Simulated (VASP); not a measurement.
# Al16HNO23 (a cell with a defect) in VASP: further runs

Aim: see how the results for Al16HNO23 (a cell with a defect) move with the level of theory and the settings. Levels: r2SCAN, PBE. Tasks: single point, relaxation of the atoms.

Program: VASP 6.6.1. These are calculated values, not measurements. Logs are shortened: lines on timing, memory, paths and dates and some standing lists are left out, and cuts for length are marked.

### Step 1. The cell of the first run

The cell holds a defect, 41 atoms: a = 5.181 Å, b = 10.361 Å, c = 10.361 Å, α = 55.29°, β = 55.29°, γ = 55.29°.

### Step 2. Single point, r2SCAN, collinear spin, ferromagnetic start

Input file POSCAR:

```
Al16HNO23
1.0
    2.4039417622      1.3879164235      4.3742070937
   -4.8078835245      2.7758328471      8.7484141875
    0.0000000000     -5.5516656942      8.7484141875
Al O N H
16 23 1 1
Direct
    0.6440188837      0.3290611751      0.3224995626
    0.8625910325      0.4323439506      0.4128420168
    0.1519895980      0.0766490793      0.0753691958
    0.3497255394      0.1791481782      0.1795605085
    0.6595920262      0.3224530292      0.8388505829
    0.8581210139      0.4305380324      0.9301997229
    0.1445518758      0.0781503905      0.5746988827
    0.3503133644      0.1769218095      0.6760367387
    0.6461420598      0.8277757128      0.3234471920
    0.8490287183      0.9333213627      0.4243464832
    0.1503229461      0.5802428091      0.0715314771
    0.3521873914      0.6822147412      0.1739760244
    0.6466849072      0.8304083538      0.8246463107
    0.8514904214      0.9307429432      0.9271730788
    0.1320097432      0.5863271614      0.5645014536
    0.3439932494      0.6839427445      0.6804297683
    0.4410612125      0.0319770925      0.3769664712
    0.9435135142      0.1292346085      0.2800280639
    0.0564754451      0.3806402330      0.2201439025
    0.7521063068      0.2259540624      0.0324135953
    0.2483905206      0.2815795730      0.4713474902
    0.5555859664      0.4775780643      0.1248112322
    0.4435173718      0.0337168169      0.8748285412
    0.9461720751      0.1285629868      0.7799968384
    0.0638578082      0.3786383216      0.7219956098
    0.7464449479      0.2259094531      0.5282081928
    0.2536812235      0.2815308158      0.9754249788
    0.4407702303      0.5327862353      0.3728234958
    0.9431352145      0.6308332913      0.2757167336
    0.0543957529      0.8790913376      0.2237722858
    0.7521342836      0.7266338501      0.0259613766
    0.2496363717      0.7784901813      0.4737258098
    0.5558945187      0.9761051743      0.1258416554
    0.4513567456      0.5338225195      0.8744628235
    0.9584816163      0.6256704945      0.7748066105
    0.0523139329      0.8810370395      0.7224257856
    0.7391254187      0.7256962858      0.5284398390
    0.2526210255      0.7828531716      0.9704601783
    0.5569424986      0.9745116963      0.6253681304
    0.5697541279      0.4543661164      0.6331264238
    0.4458729711      0.3744554578      0.6879812827
```

Input file INCAR.step1:

```
ALGO = Normal
EDIFF = 1E-4
ENCUT = 520
GGA = PE
ISMEAR = -1
ISPIN = 2
LASPH = T
LCHARG = F
LREAL = Auto
LWAVE = T
MAGMOM = 0 0 0 0 0 0 0 0 0 0 0 0 0 0 0 0 0.01 0.01 0 0 0.05 0 0 0.04 0.02 0.08 0 0 0 0 0 0.04 0 0.02 0.1 0 0 0.01 0.02 0.19 0
NBANDS = 126
NELECT = 191.0
NELM = 150
NUPDOWN = 1.0
PREC = Accurate
SIGMA = 0.01
```

Input file INCAR.step2:

```
ALGO = Normal
EDIFF = 1E-6
ENCUT = 520
ISIF = 2
ISMEAR = -1
ISPIN = 2
ISTART = 1
LASPH = T
LCHARG = F
LMIXTAU = T
LORBIT = 11
LREAL = Auto
LWAVE = F
MAGMOM = 0 0 0 0 0 0 0 0 0 0 0 0 0 0 0 0 0.01 0.01 0 0 0.05 0 0 0.04 0.02 0.08 0 0 0 0 0 0.04 0 0.02 0.1 0 0 0.01 0.02 0.19 0
METAGGA = R2SCAN
NBANDS = 126
NELECT = 191.0
NELM = 150
NUPDOWN = 1.0
PREC = Accurate
SIGMA = 0.01
```

Input file KPOINTS:

```
Automatic mesh
0
Gamma
  1 1 1
  0.25 0.25 0.25
```

Potentials or basis: VASP PAW PBE potentials, release 64 (Al, O, N, H).

The run is started by

```bash
$ cat potpaw_PBE.64/Al/POTCAR potpaw_PBE.64/O/POTCAR potpaw_PBE.64/N/POTCAR potpaw_PBE.64/H/POTCAR > POTCAR
$ cp INCAR.step1 INCAR
$ mpirun -np 1 vasp_std > vasp.out
$ cp INCAR.step2 INCAR
$ mpirun -np 1 vasp_std > vasp.out
```

OUTCAR:

```text
EDIFF = 1E-6
   ENCUT = 520
   ISIF = 2
   ISMEAR = -1
   ISPIN = 2
   ISTART = 1
   LASPH = T
   LORBIT = 11
   LREAL = Auto
   METAGGA = R2SCAN
   NELECT = 191.0
   NELM = 150
   NUPDOWN = 1.0
   PREC = Accurate

 ion  position               nearest neighbor table
   1  0.644  0.329  0.322-  22 1.86  18 1.87  21 1.87  28 1.98  26 2.00  19 2.01   2 2.65   4 2.82
                            12 2.83   8 2.83   6 3.19   2 3.21  10 3.23
   2  0.863  0.432  0.413-  29 1.84  21 1.88  19 1.90  40 1.95  28 2.00  26 2.03   1 2.65  11 2.74
                             7 2.84  15 2.92   1 3.21   9 3.25
   3  0.152  0.077  0.075-  20 1.87  23 1.87  30 1.88  33 1.97  18 2.00  27 2.00   4 2.67  10 2.80
                            14 2.80   6 2.83  12 3.23   8 3.28   4 3.28
   4  0.350  0.179  0.180-  17 1.86  19 1.87  20 1.90  27 1.97  18 1.98  33 1.99   3 2.67   5 2.75
                             9 2.81   1 2.82   7 3.23  11 3.27   3 3.28
   5  0.660  0.322  0.839-  20 1.88  27 1.88  24 1.89  40 1.93  34 1.97  25 1.97  41 2.07   6 2.61
                             4 2.75   8 2.79  16 2.91  14 3.24   6 3.29
   6  0.858  0.431  0.930-  22 1.85  27 1.86  35 1.87  20 2.01  34 2.01  25 2.03   5 2.61  11 2.83
                             3 2.83  15 2.92   1 3.19  13 3.26   5 3.29
   7  0.145  0.078  0.575-  36 1.86  17 1.87  26 1.88  21 1.99  39 2.00  24 2.00   8 2.65  10 2.82
                            14 2.82   2 2.84  16 3.22   4 3.23   8 3.25
   8  0.350  0.177  0.676-  23 1.87  26 1.88  25 1.90  24 1.95  39 1.97  21 1.99   7 2.65  13 2.78
                             5 2.79   1 2.83   7 3.25   3 3.28  15 3.32
   9  0.646  0.828  0.323-  33 1.86  29 1.87  32 1.88  37 1.97  30 2.00  17 2.00  10 2.69   4 2.81
                            12 2.82  16 2.85  14 3.23   2 3.25  10 3.25
  10  0.849  0.933  0.424-  18 1.85  39 1.87  32 1.90  30 1.97  17 1.98  37 2.04   9 2.69  15 2.77
                             3 2.80   7 2.82   1 3.23   9 3.25  13 3.27
  11  0.150  0.580  0.072-  34 1.86  31 1.87  19 1.88  38 1.98  29 1.98  22 1.99  12 2.67   2 2.74
                            14 2.81   6 2.83  16 3.20  12 3.26   4 3.27
  12  0.352  0.682  0.174-  28 1.87  30 1.88  31 1.88  38 1.98  22 1.98  29 2.00  11 2.67  13 2.80
                             9 2.82   1 2.83  15 3.18   3 3.23  11 3.26
  13  0.647  0.830  0.825-  38 1.87  39 1.87  35 1.94  31 1.97  36 1.98  23 1.98  14 2.67   8 2.78
                            16 2.79  12 2.80  14 3.25   6 3.26  10 3.27
  14  0.851  0.931  0.927-  33 1.87  24 1.87  38 1.88  31 1.99  36 1.99  23 1.99  13 2.67   3 2.80
                            11 2.81   7 2.82   9 3.23   5 3.24  13 3.25
  15  0.132  0.586  0.565-  37 1.81  28 1.85  25 1.90  32 1.95  35 2.02  41 2.05  40 2.17  10 2.77
                            16 2.80   6 2.92   2 2.92  12 3.18  16 3.20   8 3.32
  16  0.344  0.684  0.680-  36 1.84  37 1.85  34 1.87  35 1.95  32 2.01  40 2.18  13 2.79  15 2.80
                             9 2.85   5 2.91  11 3.20  15 3.20   7 3.22
  17  0.441  0.032  0.377-   4 1.86   7 1.87  10 1.98   9 2.00
  18  0.944  0.129  0.280-  10 1.85   1 1.87   4 1.98   3 2.00
  19  0.056  0.381  0.220-   4 1.87  11 1.88   2 1.90   1 2.01
  20  0.752  0.226  0.032-   3 1.87   5 1.88   4 1.90   6 2.01
  21  0.248  0.282  0.471-   1 1.87   2 1.88   7 1.99   8 1.99
  22  0.556  0.478  0.125-   6 1.85   1 1.86  12 1.98  11 1.99
[... 285 lines left out ...]
      1     -14.3326      1.00000
      2     -13.4071      1.00000
      3     -13.3888      1.00000
      4     -13.3040      1.00000
      5     -13.2581      1.00000
      6     -13.2519      1.00000
[... 99 lines left out ...]
    106      16.1136      0.00000
    107      16.2195      0.00000
 Fermi energy:         5.7107925939

 spin component 2

 k-point     1 :       0.2500    0.2500    0.2500
  band No.  band energies     occupation
      1     -14.2911      1.00000
      2     -13.3738      1.00000
      3     -13.3310      1.00000
      4     -13.2696      1.00000
      5     -13.2423      1.00000
      6     -13.2112      1.00000
[... 99 lines left out ...]
    106      16.1561      0.00000
    107      16.2663      0.00000
 [bands above 107 left out]

------------------------ aborting loop because EDIFF is reached ----------------------------------------

  FORCE on cell =-STRESS in cart. coord.  units (eV):
  Direction    XX          YY          ZZ          XY          YZ          ZX
  --------------------------------------------------------------------------------------
  -------------------------------------------------------------------------------------
  Total      -24.8687642    -22.4982860    -19.3568719     -1.0218384     -3.1631305      1.6354428
  in kB     -113.7540710   -102.9110897    -88.5417126     -4.6740672    -14.4687112      7.4808012
  external PRESSURE =    -101.7356244 kB  Pullay stress =       0.0000000 kB

 VOLUME and BASIS-vectors are now :
 -----------------------------------------------------------------------------
  energy-cutoff  :      520.00
  volume of cell :      350.27
      direct lattice vectors                 reciprocal lattice vectors
     2.403941762  1.387916424  4.374207094     0.207991728  0.120084080  0.076204287
    -4.807883525  2.775832847  8.748414187    -0.103995864  0.060042040  0.038102144
     0.000000000 -5.551665694  8.748414187    -0.000000000 -0.120084080  0.038102144

 POSITION                                       TOTAL-FORCE (eV/Angst)
 -----------------------------------------------------------------------------------
     -0.03390      0.01685      8.51720         0.045553     -0.015780      0.035106
     -0.00504      0.10536     11.16719         0.160442      0.298929     -0.259414
     -0.00315      0.00529      1.99475         0.022451     -0.032636      0.038271
     -0.02060     -0.01418      4.66790         0.015362     -0.061489     -0.030099
      0.03530     -2.84648     13.04476         0.116004     -0.265937      0.216900
     -0.00710     -2.77806     15.65790        -0.054024     -0.091817     -0.040561
[... 33 lines left out ...]
     -0.81488     -1.46289     12.00606         0.108116     -0.277439     -0.169087
     -0.72849     -2.16118     11.24498         0.001237      0.118804      0.154926
 -----------------------------------------------------------------------------------
    total drift:                               -0.006385      0.001649      0.010986

  FREE ENERGIE OF THE ION-ELECTRON SYSTEM (eV)
  ---------------------------------------------------
  free  energy   TOTEN  =      -393.5606720294 eV

  energy  without entropy=     -393.5606720294  energy(sigma->0) =     -393.56067203

 total charge

# of ion       s       p       d       tot
------------------------------------------
    1        0.296   0.384   0.000   0.680
    2        0.306   0.397   0.000   0.703
    3        0.295   0.383   0.000   0.677
    4        0.295   0.384   0.000   0.679
    5        0.306   0.408   0.000   0.714
    6        0.298   0.384   0.000   0.682
[... 33 lines left out ...]
   40        1.271   2.592   0.000   3.863
   41        0.618   0.105   0.000   0.722
--------------------------------------------------
tot         42.323  92.788   0.000 135.112

 magnetization (x)

# of ion       s       p       d       tot
------------------------------------------
    1       -0.000  -0.000   0.000  -0.000
    2       -0.002   0.003   0.000   0.001
    3       -0.000   0.000   0.000   0.000
    4        0.000  -0.000   0.000  -0.000
    5       -0.002  -0.002   0.000  -0.004
    6       -0.000  -0.001   0.000  -0.001
[... 33 lines left out ...]
   40        0.017   0.425   0.000   0.442
   41       -0.009   0.004   0.000  -0.005
--------------------------------------------------
tot          0.007   0.779   0.000   0.786
```

Wall time 8.2 min (1 thread of AMD EPYC 9R45 (Zen 5), shared host); peak memory 0.87 GiB.

What came out:

```yaml
Free_energy: -393.5607 eV
Largest_force: 0.427 eV/Å
Net_moment: 1.00 μB per cell
Site_moments: Al -0.00, +0.00 (each value once); O +0.01, +0.00, +0.04, +0.02, +0.07, -0.00, +0.03, +0.09 (each value once); N +0.44; H -0.01 μB
Valence_electrons_inside_the_program's_atomic_spheres: Al 0.68, 0.70, 0.71, 0.67, 0.69 (each value once); O 5.20, 5.21, 5.19, 5.18, 5.17, 5.22 (each value once); N 3.86; H 0.72
```

Forces in eV/Å, atoms in the order of the input:
```
Al   0.046 -0.016  0.035
Al   0.160  0.299 -0.259
Al   0.022 -0.033  0.038
Al   0.015 -0.061 -0.030
Al   0.116 -0.266  0.217
Al  -0.054 -0.092 -0.041
Al   0.054  0.042  0.000
Al   0.115  0.010 -0.097
Al  -0.041  0.048  0.079
Al  -0.093  0.002 -0.034
Al  -0.022  0.027  0.047
Al  -0.016  0.062 -0.048
Al  -0.058  0.020  0.065
Al   0.035 -0.020 -0.065
Al  -0.286  0.072 -0.190
Al  -0.298  0.030  0.264
O    0.050  0.016 -0.024
O    0.009  0.044 -0.019
O   -0.028 -0.040  0.040
O   -0.023  0.101 -0.038
O   -0.107 -0.067 -0.010
O   -0.019  0.009  0.000
O    0.007 -0.005  0.010
O   -0.110  0.058  0.062
O   -0.012  0.019  0.004
O   -0.071  0.039  0.103
O    0.002  0.052  0.002
O    0.031 -0.062  0.074
O    0.024 -0.041 -0.007
O    0.011 -0.028  0.006
O   -0.015  0.019 -0.004
O    0.138 -0.109 -0.041
O   -0.029 -0.003 -0.005
O    0.074  0.015 -0.091
O    0.206  0.113 -0.011
O    0.016 -0.038 -0.017
O    0.064 -0.007 -0.021
O    0.026 -0.048  0.006
O   -0.049 -0.004  0.016
N    0.108 -0.277 -0.169
H    0.001  0.119  0.155
```

Caveat: the k points lie up to 1.22 Å⁻¹ apart, too coarse for converged energies, forces and pressures; the cell carries a net charge on a neutralising background, which shifts energy and pressure; the cell is charged against a uniform background, so pressure and absolute levels hang on convention; the PAW data sets were made with another functional, which shifts forces and pressure a little; the total moment is fixed, so each spin has its own Fermi level and the state may be an excited one.

(Part 1 of 3 ends here.)
